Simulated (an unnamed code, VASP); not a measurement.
# WS2: VASP beside the unnamed code

INCAR

```
SYSTEM = WS2
  PREC = Accurate
  ENCUT = 520
  EDIFF = 1E-6
  ISMEAR = 0
  SIGMA = 0.01
  LREAL = .FALSE.
  LASPH = .TRUE.
  NELM = 80
  ALGO = Normal
  ISIF = 2
  LWAVE = .FALSE.
  LCHARG = .FALSE.
  GGA = PE
  NBANDS = 35
```

The input KPOINTS:

```
regular mesh
0
G
  12 12 2
  0 0 0
```

POSCAR

```
WS2
1.0
    3.1699463127      0.0000000000      0.0000000000
   -1.5849731563      2.7452540355      0.0000000000
    0.0000000000      0.0000000000     12.4910707260
W S
2 4
Direct
    0.3333333333      0.6666666667      0.2500000000
    0.6666666667      0.3333333333      0.7500000000
    0.6666666667      0.3333333333      0.3751079121
    0.6666666667      0.3333333333      0.1248920879
    0.3333333333      0.6666666667      0.8751079121
    0.3333333333      0.6666666667      0.6248920879
```

Input for the unnamed code:

```yaml
crystal:
  lattice:
    - [3.1699463127, 0.0, 0.0]
    - [-1.5849731563, 2.7452540355, 0.0]
    - [0.0, 0.0, 12.491070726]
  atoms:
    - { symbol: W, position: [0.3333333333, 0.6666666667, 0.25] }
    - { symbol: W, position: [0.6666666667, 0.3333333333, 0.75] }
    - { symbol: S, position: [0.6666666667, 0.3333333333, 0.3751079121] }
    - { symbol: S, position: [0.6666666667, 0.3333333333, 0.1248920879] }
    - { symbol: S, position: [0.3333333333, 0.6666666667, 0.8751079121] }
    - { symbol: S, position: [0.3333333333, 0.6666666667, 0.6248920879] }
kpoints:
  mp_grid: { grid: [12, 12, 2] }
  band_path:
    path:
      - [0.0, 0.0, 0.0]
      - [0.5, 0.0, 0.0]
      - [0.3333333333, 0.3333333333, 0.0]
      - [0.0, 0.0, 0.5]
      - [0.5, 0.0, 0.5]
      - [0.3333333333, 0.3333333333, 0.5]
      - [0.171875, 0.174479, 0.0]
    npoints: 1
hamiltonian:
  xc: pbe
scf:
  occupations: { method: fixed }
  n_extra_bands: 5
output:
  forces: true
  stress: true
  eigenvalues: true
```

Alike in both runs: task single point; functional PBE; k mesh 12 × 12 × 2; no spin polarisation.

|  | VASP | unnamed code |
| --- | --- | --- |
| version | VASP 6.6.1 | unnamed code |
| potentials or method | VASP PAW PBE potentials, release 64 (W_sv, S) | plane waves, PAW |
| plane-wave cutoff (eV) | 520 | 420 |
| occupations | gaussian, width 0.01 eV | fixed |
| valence electrons in the cell | 52 | 52 |

```csv
,VASP,unnamed code,unnamed code less VASP
gap on the k mesh at the Fermi level (eV),1.06,1.05,-0.015
pressure (GPa),3.2,3.3,+0.03
"traceless stress, the component that is largest in VASP (GPa)",0.92,0.91,-0.004
rms of the force components (eV/Å),0.093,0.092,-0.0012
```

Atom by atom the forces differ by 0.001 eV/Å (rms over components).

Neither program's run includes spin-orbit coupling.

Run times:

- unnamed code: 3.5 s of wall time on 2 threads of an Arm Neoverse V2, started by `dft run input.yaml --threads 2 --pin off --max-ram 3686MiB --backend cpu --events-out ev --progress --plain --runs-dir out`.

Each run was timed once on a host shared with other jobs, which can slow it. A time includes anything else that the run computed. The unnamed code was a development build.
